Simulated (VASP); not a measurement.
# ZnSe (F-43m) in VASP: notebook

ZnSe is run at these levels: r2SCANh; tasks: single point.

Program: VASP 6.6.1. These are calculated values, not measurements. Logs are shortened: lines on timing, memory, paths and dates and some standing lists are left out, and cuts for length are marked.

## Step 1: The cell of the first run

It takes space group F-43m (No. 216, cubic). The conventional cell has a = 5.630 Å, b = 5.630 Å, c = 5.630 Å, α = 90.00°, β = 90.00°, γ = 90.00°. Se (site symmetry -43m) has 4 Zn at 2.44 Å within 3.2 Å. Zn (site symmetry -43m) has 4 Se at 2.44 Å within 3.2 Å.

## Step 2: Single point, r2SCANh

The input, POSCAR:

```
ZnSe
1.0
    0.0000000000      2.8147806350      2.8147806350
    2.8147806350      0.0000000000      2.8147806350
    2.8147806350      2.8147806350      0.0000000000
Se Zn
1 1
Direct
    0.7500000000      0.7500000000      0.7500000000
    0.0000000000      0.0000000000      0.0000000000
```

The input, INCAR.step1:

```
  PREC = Accurate
  ENCUT = 520
  EDIFF = 1E-5
  ISMEAR = -1
  SIGMA = 0.05
  LREAL = False
  LASPH = True
  NELM = 80
  ALGO = Normal
  ISIF = 2
  LWAVE = True
  LCHARG = False
  NBANDS = 16
  GGA = PE
```

The input, INCAR.step2:

```
  PREC = Accurate
  ENCUT = 520
  EDIFF = 1E-6
  ISMEAR = -1
  SIGMA = 0.05
  LREAL = False
  LASPH = True
  NELM = 80
  ALGO = Normal
  ISIF = 2
  LWAVE = False
  LCHARG = False
  METAGGA = R2SCAN
  LHFCALC = True
  AEXX = 0.1
  LMIXTAU = True
  PRECFOCK = Normal
  NBANDS = 16
  ISTART = 1
```

The input, KPOINTS:

```
regular mesh
0
Gamma
  4 4 4
```

Potentials or basis: VASP PAW PBE potentials, release 64 (Se, Zn).

On the command line:

```bash
$ cat potpaw_PBE.64/Se/POTCAR potpaw_PBE.64/Zn/POTCAR > POTCAR
$ cp INCAR.step1 INCAR
$ mpirun -np 1 vasp_std > vasp.out
$ cp INCAR.step2 INCAR
$ mpirun -np 1 vasp_std > vasp.out
```

OUTCAR:

```text
PREC = Accurate
   ENCUT = 520
   EDIFF = 1E-6
   ISMEAR = -1
   LREAL = False
   LASPH = True
   NELM = 80
   ISIF = 2
   METAGGA = R2SCAN
   LHFCALC = True
   AEXX = 0.1
   PRECFOCK = Normal
   ISTART = 1

 ion  position               nearest neighbor table
   1  0.750  0.750  0.750-   2 2.44   2 2.44   2 2.44   2 2.44
   2  0.000  0.000  0.000-   1 2.44   1 2.44   1 2.44   1 2.44

  LATTYP: Found a face centered cubic cell.
 ALAT       =     5.6295612700

  Lattice vectors:

 A1 = (   0.0000000000,   2.8147806350,   2.8147806350)
 A2 = (   2.8147806350,   0.0000000000,   2.8147806350)
 A3 = (   2.8147806350,   2.8147806350,   0.0000000000)

Analysis of symmetry for initial positions (statically):
=====================================================================
 Subroutine PRICEL returns:
 Original cell was already a primitive cell.

 Routine SETGRP: Setting up the symmetry group for a
 face centered cubic supercell.

 Subroutine GETGRP returns: Found 24 space group operations
 (whereof 24 operations were pure point group operations)
 out of a pool of 48 trial point group operations.

The static configuration has the point symmetry T_d .

Analysis of symmetry for dynamics (positions and initial velocities):
=====================================================================
 Subroutine PRICEL returns:
 Original cell was already a primitive cell.

 Routine SETGRP: Setting up the symmetry group for a
 face centered cubic supercell.

 Subroutine GETGRP returns: Found 24 space group operations
 (whereof 24 operations were pure point group operations)
 out of a pool of 48 trial point group operations.

The dynamic configuration has the point symmetry T_d .

 Subroutine INISYM returns: Found 24 space group operations
 (whereof 24 operations are pure point group operations),
 and found     1 'primitive' translations

----------------------------------------------------------------------------------------

                                     Primitive cell

  volume of cell :      44.6030

  direct lattice vectors                    reciprocal lattice vectors
     0.000000000  2.814780635  2.814780635    -0.177633736  0.177633736  0.177633736
     2.814780635  0.000000000  2.814780635     0.177633736 -0.177633736  0.177633736
     2.814780635  2.814780635  0.000000000     0.177633736  0.177633736 -0.177633736

  length of vectors
     3.980700949  3.980700949  3.980700949     0.307670656  0.307670656  0.307670656

  position of ions in fractional coordinates (direct lattice)
     0.750000000  0.750000000  0.750000000
     0.000000000  0.000000000  0.000000000

  ion indices of the primitive-cell ions
   primitive index   ion index
                 1           1
                 2           2

----------------------------------------------------------------------------------------

 KPOINTS: regular mesh

Automatic generation of k-mesh.
 Grid dimensions read from file:
 generate k-points for:    4    4    4

 Generating k-lattice:

  Cartesian coordinates                     Fractional coordinates (reciprocal lattice)
    -0.044408434  0.044408434  0.044408434     0.250000000  0.000000000  0.000000000
     0.044408434 -0.044408434  0.044408434     0.000000000  0.250000000  0.000000000
     0.044408434  0.044408434 -0.044408434     0.000000000  0.000000000  0.250000000

  Length of vectors
     0.076917664  0.076917664  0.076917664

  Shift w.r.t. Gamma in fractional coordinates (k-lattice)
     0.000000000  0.000000000  0.000000000

 Subroutine IBZKPT returns following result:
 ===========================================

 Found      8 irreducible k-points:

 Following reciprocal coordinates:
            Coordinates               Weight
  0.000000  0.000000  0.000000      1.000000
  0.250000  0.000000  0.000000      8.000000
  0.500000  0.000000  0.000000      4.000000
  0.250000  0.250000  0.000000      6.000000
  0.500000  0.250000  0.000000     24.000000
 -0.250000  0.250000  0.000000     12.000000
  0.500000  0.500000  0.000000      3.000000
 -0.250000  0.500000  0.250000      6.000000
   k-points           NKPTS =      8   k-points in BZ     NKDIM =     64   number of bands    NBANDS=     16
   number of dos      NEDOS =    301   number of ions     NIONS =      2
   total plane-waves  NPLWV =  27000
   dimension x,y,z NGX =    30 NGY =   30 NGZ =   30
   dimension x,y,z NGXF=    60 NGYF=   60 NGZF=   60
   ions per type =               1   1
   NGX,Y,Z   is equivalent  to a cutoff of  12.53, 12.53, 12.53 a.u.
   NGXF,Y,Z  is equivalent  to a cutoff of  25.06, 25.06, 25.06 a.u.
 SYSTEM =  unknown system
   PREC   = accura    normal or accurate (medium, high low for compatibility)
   ISTART =      1    job   : 0-new  1-cont  2-samecut
   ICHARG =      0    charge: 1-file 2-atom 10-const
   ISPIN  =      1    spin polarized calculation?
   LNONCOLLINEAR =      F non collinear calculations
   LSORBIT =      F    spin-orbit coupling
   LASPH  =      T    aspherical Exc in radial PAW
   ENCUT  =  520.0 eV  38.22 Ry    6.18 a.u.   7.40  7.40  7.40*2*pi/ulx,y,z
   NELM   =     80;   NELMIN=  2; NELMDL=  0     # of ELM steps
   EDIFF  = 0.1E-05   stopping-criterion for ELM
   LREAL  =      F    real-space projection
   EDIFFG = 0.1E-04   stopping-criterion for IOM
   NSW    =      0    number of steps for IOM
   IBRION =     -1    ionic relax: 0-MD 1-quasi-New 2-CG
   NFREE  =      0    steps in history (QN), initial steepest desc. (CG)
   ISIF   =      2    stress and relaxation
   ISYM   =      3    0-nonsym 1-usesym 2-fastsym
   POTIM  = 0.5000    time-step for ionic-motion
   TEBEG  =    0.0;   TEEND  =   0.0 temperature during run
   PSTRESS=    0.0 pullay stress
   NELECT =      18.0000    total number of electrons
   NUPDOWN=      -1.0000    fix difference up-down
   EMIN   =  10.00;   EMAX   =-10.00  energy-range for DOS
   EFERMI =   0.00;   METHOD = LEGACY
   ISMEAR =    -1;   SIGMA  =   0.05  broadening in eV -4-tet -1-fermi 0-gaus
   EFERMI_NEDOS =   21; number of points for ismear=-14 and -15
   IALGO  =     38    algorithm
   IMIX   =      1    mixing-type and parameters
     AMIX     =   0.40;   BMIX     =  1.00
     AMIX_MAG =   1.60;   BMIX_MAG =  1.00
  volume/ion in A,a.u.               =      22.30       150.50
  Fermi-wavevector in a.u.,A,eV,Ry     =   1.209793  2.286178 19.913479  1.463599
  Thomas-Fermi vector in A             =   2.345360
   LORBIT       =      0    0 simple, 1 ext, 2 COOP (PROOUT), +10 PAW based schemes
   METAGGA = R2SCAN    functional components
   LHFCALC =     T    Hartree Fock is set to
   PRECFOCK=normal    Normal, Fast or Accurate (Low or Medium for compatibility)
   ENCUT4O =  -1.0   cutoff for four orbital integrals eV
   NKREDX  =     1    reduce k-point grid by
   NKREDY  =     1    reduce k-point grid by
   NKREDZ  =     1    reduce k-point grid by
   AEXX    =    0.1000 exact exchange contribution
   HFSCREEN=    0.0000 screening length (either q_TF or 0.3 A-1)
   HFSCREENC=   0.0000 screening length for correlation (either q_TF or 0.3 A-1)
   ENCUTFOCK=  -1.0 apply spherical cutoff to Coloumb kernel
   IVDW    =     0    specifies the selected vdW correction
   LEPSILON=     F    determine dielectric tensor
   LRPA    =     F    only Hartree local field effects (RPA)
 non-spin polarized calculation
  energy-cutoff  :      520.00
  volume of cell :       44.60
 maximum number of plane-waves:      1243
 NGX is ok and might be reduce to    30

 number of electron      17.9999996 magnetization

 Free energy of the ion-electron system (eV)
  ---------------------------------------------------
  ext. energy  EPLUGINS =         0.00000000
  ---------------------------------------------------
  free energy    TOTEN  =       -23.86374750 eV

  energy without entropy =      -23.86374750  energy(sigma->0) =      -23.86374750

 E-fermi :   2.2082     XC(G=0):  -9.1281

 val. band max:        1.1245223024   @ k =   0.0000   0.0000   0.0000
 cond. band min:       3.7236342483   @ k =   0.0000   0.0000   0.0000
 fundamental gap:      2.5991119460
 Fermi energy:         2.2081804825

 k-point     1 :       0.0000    0.0000    0.0000
  band No.  band energies     occupation
      1     -13.1213      2.00000
      2      -6.3132      2.00000
      3      -6.3132      2.00000
      4      -6.3132      2.00000
      5      -5.9148      2.00000
      6      -5.9148      2.00000
[... 8 lines left out ...]
     15      13.9158      0.00000
     16      13.9158      0.00000

 k-point     2 :       0.2500    0.0000    0.0000
  band No.  band energies     occupation
      1     -12.7184      2.00000
      2      -6.2592      2.00000
      3      -6.2592      2.00000
      4      -6.2205      2.00000
      5      -5.9151      2.00000
      6      -5.9150      2.00000
[... 8 lines left out ...]
     15      12.8459      0.00000
     16      13.1605      0.00000

 k-point     3 :       0.5000    0.0000    0.0000
  band No.  band energies     occupation
      1     -12.2423      2.00000
      2      -6.2183      2.00000
      3      -6.2182      2.00000
      4      -5.8982      2.00000
      5      -5.8981      2.00000
      6      -5.7416      2.00000
[... 8 lines left out ...]
     15      15.7912      0.00000
     16      15.7913      0.00000

 k-point     4 :       0.2500    0.2500    0.0000
  band No.  band energies     occupation
      1     -12.5831      2.00000
      2      -6.2882      2.00000
      3      -6.1967      2.00000
      4      -6.1967      2.00000
      5      -5.9396      2.00000
      6      -5.8900      2.00000
[... 8 lines left out ...]
     15      14.8434      0.00000
     16      16.5927      0.00000

 k-point     5 :       0.5000    0.2500    0.0000
  band No.  band energies     occupation
      1     -12.1033      2.00000
      2      -6.2031      2.00000
      3      -6.1343      2.00000
      4      -6.0146      2.00000
      5      -5.8881      2.00000
      6      -5.7480      2.00000
[... 8 lines left out ...]
     15      15.9502      0.00000
     16      16.8891      0.00000

 k-point     6 :      -0.2500    0.2500    0.0000
  band No.  band energies     occupation
      1     -12.2644      2.00000
      2      -6.2011      2.00000
      3      -6.1895      2.00000
      4      -6.0071      2.00000
      5      -5.9276      2.00000
      6      -5.8551      2.00000
[... 8 lines left out ...]
     15      14.7621      0.00000
     16      16.8823      0.00000

 k-point     7 :       0.5000    0.5000    0.0000
  band No.  band energies     occupation
      1     -11.9439      2.00000
      2      -6.2166      2.00000
      3      -6.0502      2.00000
      4      -6.0502      2.00000
      5      -5.8651      2.00000
      6      -5.7079      2.00000
[... 8 lines left out ...]
     15      16.5456      0.00000
     16      17.0943      0.00000

 k-point     8 :      -0.2500    0.5000    0.2500
  band No.  band energies     occupation
      1     -11.9389      2.00000
      2      -6.1695      2.00000
      3      -6.0992      2.00000
      4      -5.9545      2.00000
      5      -5.9378      2.00000
      6      -5.5829      2.00000
[... 8 lines left out ...]
     15      16.5151      0.00000
     16      16.8902      0.00000

------------------------ aborting loop because EDIFF is reached ----------------------------------------

  FORCE on cell =-STRESS in cart. coord.  units (eV):
  Direction    XX          YY          ZZ          XY          YZ          ZX
  --------------------------------------------------------------------------------------
  -------------------------------------------------------------------------------------
  Total        0.4372886      0.4372886      0.4372886      0.0000000      0.0000000      0.0000000
  in kB       15.7077898     15.7077898     15.7077898      0.0000000      0.0000000      0.0000000
  external PRESSURE =      15.7077898 kB  Pullay stress =       0.0000000 kB

 VOLUME and BASIS-vectors are now :
 -----------------------------------------------------------------------------
  energy-cutoff  :      520.00
  volume of cell :       44.60
      direct lattice vectors                 reciprocal lattice vectors
     0.000000000  2.814780635  2.814780635    -0.177633736  0.177633736  0.177633736
     2.814780635  0.000000000  2.814780635     0.177633736 -0.177633736  0.177633736
     2.814780635  2.814780635  0.000000000     0.177633736  0.177633736 -0.177633736

 POSITION                                       TOTAL-FORCE (eV/Angst)
 -----------------------------------------------------------------------------------
      4.22217      4.22217      4.22217         0.000000      0.000000      0.000000
      0.00000      0.00000      0.00000        -0.000000     -0.000000     -0.000000
 -----------------------------------------------------------------------------------
    total drift:                               -0.000101     -0.000080     -0.000071

  FREE ENERGIE OF THE ION-ELECTRON SYSTEM (eV)
  ---------------------------------------------------
  free  energy   TOTEN  =       -23.8637474963 eV

  energy  without entropy=      -23.8637474963  energy(sigma->0) =      -23.86374750
```

It took 5.3 min on 1 thread of Intel Xeon Platinum 8488C (Sapphire Rapids), shared host; peak memory 0.18 GiB.

Results:

```
Free energy            : -23.8637 eV
Pressure               : 1.6 GPa
Band gap on the k mesh : 2.60 eV
```

Caveat: the k points lie up to 0.48 Å⁻¹ apart; the PAW data sets were made with another functional, which shifts forces and pressure a little.

[end of part 1 of 2]
